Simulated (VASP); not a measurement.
# B in VASP: a series of runs

B is run at these levels: HSE06, PBE0; tasks: single point.

Program: VASP 6.6.1. These are calculated values, not measurements. Logs are shortened: lines on timing, memory, paths and dates and some standing lists are left out, and cuts for length are marked.

### 1 The cell of the first run

The cell holds a single atom in a box, 1 atom: a = 14.000 Å, b = 14.400 Å, c = 14.800 Å, α = 90.00°, β = 90.00°, γ = 90.00°.

### 2 Single point, HSE06, collinear spin

Input file POSCAR:

```
B
1.0
   14.0000000000      0.0000000000      0.0000000000
    0.0000000000     14.4000000000      0.0000000000
    0.0000000000      0.0000000000     14.8000000000
B
1
Direct
    0.5000000000      0.5000000000      0.5000000000
```

Input file INCAR.step1:

```
PREC = Accurate
ENCUT = 520
EDIFF = 1E-5
ISMEAR = -1
SIGMA = 0.01
LREAL = False
LASPH = True
NELM = 150
ALGO = Normal
ISIF = 2
LWAVE = True
LCHARG = False
ISPIN = 2
MAGMOM = 1
LORBIT = 11
NBANDS = 12
GGA = PE
ISYM = 0
```

Input file INCAR.step2:

```
PREC = Accurate
ENCUT = 520
EDIFF = 1E-6
ISMEAR = -1
SIGMA = 0.01
LREAL = False
LASPH = True
NELM = 150
ALGO = Normal
ISIF = 2
LWAVE = False
LCHARG = False
ISPIN = 2
MAGMOM = 1
LORBIT = 11
GGA = PE
LHFCALC = True
HFSCREEN = 0.2079
PRECFOCK = Normal
NBANDS = 12
ISTART = 1
ISYM = 0
```

Input file KPOINTS:

```
Automatic mesh
0
Gamma
  1 1 1
```

Potentials or basis: VASP PAW PBE potentials, release 64 (B).

On the command line:

```bash
$ cat potpaw_PBE.64/B/POTCAR > POTCAR
$ cp INCAR.step1 INCAR
$ mpirun -np 1 vasp_gam > vasp.out
$ cp INCAR.step2 INCAR
$ mpirun -np 1 vasp_gam > vasp.out
```

OUTCAR:

```text
PREC = Accurate
   ENCUT = 520
   EDIFF = 1E-6
   ISMEAR = -1
   LREAL = False
   LASPH = True
   NELM = 150
   ISIF = 2
   ISPIN = 2
   LORBIT = 11
   GGA = PE
   LHFCALC = True
   HFSCREEN = 0.2079
   PRECFOCK = Normal
   ISTART = 1
   ISYM = 0

 ion  position               nearest neighbor table
   1  0.500  0.500  0.500-

IMPORTANT INFORMATION: All symmetrisations will be switched off!
NOSYMM: (Re-)initialisation of all symmetry stuff for point group C_1.

----------------------------------------------------------------------------------------

                                     Primitive cell

  volume of cell :    2983.6800

  direct lattice vectors                    reciprocal lattice vectors
    14.000000000  0.000000000  0.000000000     0.071428571  0.000000000  0.000000000
     0.000000000 14.400000000  0.000000000     0.000000000  0.069444444  0.000000000
     0.000000000  0.000000000 14.800000000     0.000000000  0.000000000  0.067567568

  length of vectors
    14.000000000 14.400000000 14.800000000     0.071428571  0.069444444  0.067567568

  position of ions in fractional coordinates (direct lattice)
     0.500000000  0.500000000  0.500000000

  ion indices of the primitive-cell ions
   primitive index   ion index
                 1           1

----------------------------------------------------------------------------------------

 KPOINTS: Automatic mesh

Automatic generation of k-mesh.
 Grid dimensions read from file:
 generate k-points for:    1    1    1

 Generating k-lattice:

  Cartesian coordinates                     Fractional coordinates (reciprocal lattice)
     0.071428571  0.000000000  0.000000000     1.000000000  0.000000000  0.000000000
     0.000000000  0.069444444  0.000000000     0.000000000  1.000000000  0.000000000
     0.000000000  0.000000000  0.067567568     0.000000000  0.000000000  1.000000000

  Length of vectors
     0.071428571  0.069444444  0.067567568

  Shift w.r.t. Gamma in fractional coordinates (k-lattice)
     0.000000000  0.000000000  0.000000000

 Subroutine IBZKPT returns following result:
 ===========================================

 Found      1 irreducible k-points:

 Following reciprocal coordinates:
            Coordinates               Weight
  0.000000  0.000000  0.000000      1.000000
   k-points           NKPTS =      1   k-points in BZ     NKDIM =      1   number of bands    NBANDS=     12
   number of dos      NEDOS =    301   number of ions     NIONS =      1
   total plane-waves  NPLWV = ******
   dimension x,y,z NGX =   108 NGY =  108 NGZ =  112
   dimension x,y,z NGXF=   216 NGYF=  216 NGZF=  224
   ions per type =               1
   NGX,Y,Z   is equivalent  to a cutoff of  12.82, 12.47, 12.58 a.u.
   NGXF,Y,Z  is equivalent  to a cutoff of  25.65, 24.94, 25.16 a.u.
 SYSTEM =  unknown system
   PREC   = accura    normal or accurate (medium, high low for compatibility)
   ISTART =      1    job   : 0-new  1-cont  2-samecut
   ICHARG =      0    charge: 1-file 2-atom 10-const
   ISPIN  =      2    spin polarized calculation?
   LNONCOLLINEAR =      F non collinear calculations
   LSORBIT =      F    spin-orbit coupling
   LASPH  =      T    aspherical Exc in radial PAW
   ENCUT  =  520.0 eV  38.22 Ry    6.18 a.u.  26.03 26.77 27.52*2*pi/ulx,y,z
   NELM   =    150;   NELMIN=  2; NELMDL=  0     # of ELM steps
   EDIFF  = 0.1E-05   stopping-criterion for ELM
   LREAL  =      F    real-space projection
   EDIFFG = 0.1E-04   stopping-criterion for IOM
   NSW    =      0    number of steps for IOM
   IBRION =     -1    ionic relax: 0-MD 1-quasi-New 2-CG
   NFREE  =      0    steps in history (QN), initial steepest desc. (CG)
   ISIF   =      2    stress and relaxation
   ISYM   =      0    0-nonsym 1-usesym 2-fastsym
   POTIM  = 0.5000    time-step for ionic-motion
   TEBEG  =    0.0;   TEEND  =   0.0 temperature during run
   PSTRESS=    0.0 pullay stress
   NELECT =       3.0000    total number of electrons
   NUPDOWN=      -1.0000    fix difference up-down
   EMIN   =  10.00;   EMAX   =-10.00  energy-range for DOS
   EFERMI =   0.00;   METHOD = LEGACY
   ISMEAR =    -1;   SIGMA  =   0.01  broadening in eV -4-tet -1-fermi 0-gaus
   EFERMI_NEDOS =   21; number of points for ismear=-14 and -15
   IALGO  =     38    algorithm
   IMIX   =      1    mixing-type and parameters
     AMIX     =   0.40;   BMIX     =  1.00
     AMIX_MAG =   1.60;   BMIX_MAG =  1.00
  volume/ion in A,a.u.               =    2983.68     20134.87
  Fermi-wavevector in a.u.,A,eV,Ry     =   0.164008  0.309930  0.365977  0.026899
  Thomas-Fermi vector in A             =   0.863547
   LORBIT       =     11    0 simple, 1 ext, 2 COOP (PROOUT), +10 PAW based schemes
   GGA     = PE    functional components
   LHFCALC =     T    Hartree Fock is set to
   PRECFOCK=normal    Normal, Fast or Accurate (Low or Medium for compatibility)
   ENCUT4O =  -1.0   cutoff for four orbital integrals eV
   NKREDX  =     1    reduce k-point grid by
   NKREDY  =     1    reduce k-point grid by
   NKREDZ  =     1    reduce k-point grid by
   AEXX    =    0.2500 exact exchange contribution
   HFSCREEN=    0.2079 screening length (either q_TF or 0.3 A-1)
   HFSCREENC=   0.2079 screening length for correlation (either q_TF or 0.3 A-1)
   ENCUTFOCK=  -1.0 apply spherical cutoff to Coloumb kernel
   IVDW    =     0    specifies the selected vdW correction
   LEPSILON=     F    determine dielectric tensor
   LRPA    =     F    only Hartree local field effects (RPA)
 spin polarized calculation
  energy-cutoff  :      520.00
  volume of cell :     2983.68
 maximum number of plane-waves:     40220
 NGX is ok and might be reduce to   108

 number of electron       3.0000000 magnetization       1.0000000

 Free energy of the ion-electron system (eV)
  ---------------------------------------------------
  ext. energy  EPLUGINS =         0.00000000
  ---------------------------------------------------
  free energy    TOTEN  =        -1.21356072 eV

  energy without entropy =       -1.21356072  energy(sigma->0) =       -1.21356072

 E-fermi :  -4.6776     XC(G=0):  -0.2351

 val. band max:       -4.9299659196   @ k =   0.0000   0.0000   0.0000
 cond. band min:      -2.8021448287   @ k =   0.0000   0.0000   0.0000
 fundamental gap:      2.1278210909
 Fermi energy:        -4.6775728856

 spin component 1

 k-point     1 :       0.0000    0.0000    0.0000
  band No.  band energies     occupation
      1     -10.6621      1.00000
      2      -4.9300      1.00000
      3      -2.8021      0.00000
      4      -2.8020      0.00000
      5      -0.2182      0.00000
      6       0.4389      0.00000
      7       0.5084      0.00000
      8       0.5624      0.00000
      9       0.6249      0.00000
     10       0.6337      0.00000
     11       0.6526      0.00000
     12       1.1688      0.00000
 Fermi energy:        -4.6775728856

 spin component 2

 k-point     1 :       0.0000    0.0000    0.0000
  band No.  band energies     occupation
      1      -9.3903      1.00000
      2      -2.5218      0.00000
      3      -2.5210      0.00000
      4      -1.3444      0.00000
      5      -0.0795      0.00000
      6       0.5952      0.00000
      7       0.6465      0.00000
      8       0.6612      0.00000
      9       0.6782      0.00000
     10       0.7194      0.00000
     11       0.7582      0.00000
     12       1.3056      0.00000

------------------------ aborting loop because EDIFF is reached ----------------------------------------

  FORCE on cell =-STRESS in cart. coord.  units (eV):
  Direction    XX          YY          ZZ          XY          YZ          ZX
  --------------------------------------------------------------------------------------
  -------------------------------------------------------------------------------------
  Total       -0.0032535     -0.0037628     -0.0016059      0.0017683      0.0000438     -0.0000250
  in kB       -0.0017471     -0.0020205     -0.0008624      0.0009496      0.0000235     -0.0000134
  external PRESSURE =      -0.0015433 kB  Pullay stress =       0.0000000 kB

 VOLUME and BASIS-vectors are now :
 -----------------------------------------------------------------------------
  energy-cutoff  :      520.00
  volume of cell :     2983.68
      direct lattice vectors                 reciprocal lattice vectors
    14.000000000  0.000000000  0.000000000     0.071428571  0.000000000  0.000000000
     0.000000000 14.400000000  0.000000000     0.000000000  0.069444444  0.000000000
     0.000000000  0.000000000 14.800000000     0.000000000  0.000000000  0.067567568

 POSITION                                       TOTAL-FORCE (eV/Angst)
 -----------------------------------------------------------------------------------
      7.00000      7.20000      7.40000        -0.000001      0.000001     -0.000000
 -----------------------------------------------------------------------------------
    total drift:                               -0.000001      0.000001     -0.000000

  FREE ENERGIE OF THE ION-ELECTRON SYSTEM (eV)
  ---------------------------------------------------
  free  energy   TOTEN  =        -1.2135607206 eV

  energy  without entropy=       -1.2135607206  energy(sigma->0) =       -1.21356072

 total charge

# of ion       s       p       d       tot
------------------------------------------
    1        0.946   0.409   0.000   1.356

 magnetization (x)

# of ion       s       p       d       tot
------------------------------------------
    1        0.013   0.409   0.000   0.422
```

It took 46 min on 1 thread of AMD EPYC 7R43 (Zen 3), shared host; peak memory 2.8 GiB.

Results:

* Free energy: -1.2136 eV
* Pressure: 0.0 GPa
* Band gap on the k mesh: 2.13 eV
* Net moment: 1.00 μB per cell
* Site moments: B +0.42 μB
* Valence electrons inside the program's atomic spheres: B 1.36

Levels at points of the mesh, in eV from the valence-band top:
Spin up:
| k point | band 1 | band 2 | band 3 | band 4 | band 5 |
| --- | --- | --- | --- | --- | --- |
| (0.00, 0.00, 0.00) | -5.73 | 0.00 | 2.13 | 2.13 | 4.71 |
Spin down:
```tsv
k point	band 1	band 2	band 3	band 4
(0.00, 0.00, 0.00)	-4.46	2.41	2.41	3.59
```

Caveat: the PAW data sets were made with another functional, which shifts forces and pressure a little.

### 3 Single point, PBE0, collinear spin

POSCAR is that of step 2.

Input file INCAR.step1:

```
SYSTEM = B
ALGO = Normal
EDIFF = 1E-5
ENCUT = 520
GGA = PE
ISIF = 2
ISMEAR = -1
ISPIN = 2
ISYM = 0
LASPH = .TRUE.
LCHARG = .FALSE.
LORBIT = 11
LREAL = .FALSE.
LWAVE = .TRUE.
MAGMOM = 1
NBANDS = 12
NELM = 150
PREC = Accurate
SIGMA = 0.01
```

Input file INCAR.step2:

```
SYSTEM = B
AEXX = 0.25
ALGO = Normal
EDIFF = 1E-6
ENCUT = 520
GGA = PE
ISIF = 2
ISMEAR = -1
ISPIN = 2
ISTART = 1
ISYM = 0
LASPH = .TRUE.
LCHARG = .FALSE.
LHFCALC = .TRUE.
LORBIT = 11
LREAL = .FALSE.
LWAVE = .FALSE.
MAGMOM = 1
NBANDS = 12
NELM = 150
PREC = Accurate
PRECFOCK = Normal
SIGMA = 0.01
```

Input file KPOINTS:

```
k-points
0
G
  1 1 1
  0 0 0
```

Potentials or basis: VASP PAW PBE potentials, release 64 (B).

On the command line:

```bash
$ cat potpaw_PBE.64/B/POTCAR > POTCAR
$ cp INCAR.step1 INCAR
$ mpirun -np 1 vasp_gam > vasp.out
$ cp INCAR.step2 INCAR
$ mpirun -np 1 vasp_gam > vasp.out
```

Wall time 23 min (1 thread of AMD EPYC 7R43 (Zen 3), shared host); peak memory 2.7 GiB.

It converged, with:

```yaml
Free_energy: -1.5710 eV
Pressure: 0.0 GPa
Band_gap_on_the_k_mesh: 2.93 eV
Net_moment: 1.00 μB per cell
Site_moments: B +0.42 μB
Valence_electrons_inside_the_program's_atomic_spheres: B 1.36
```

Levels at points of the mesh, in eV from the valence-band top:
Spin up:
```
           k point  band 1  band 2  band 3  band 4  band 5
(0.00, 0.00, 0.00)   -5.73    0.00    2.93    2.93    5.22
```
Spin down:
| k point | band 1 | band 2 | band 3 | band 4 | band 5 | band 6 |
| --- | --- | --- | --- | --- | --- | --- |
| (0.00, 0.00, 0.00) | -4.46 | 3.21 | 3.21 | 4.37 | 5.31 | 6.01 |

Caveat: the PAW data sets were made with another functional, which shifts forces and pressure a little.
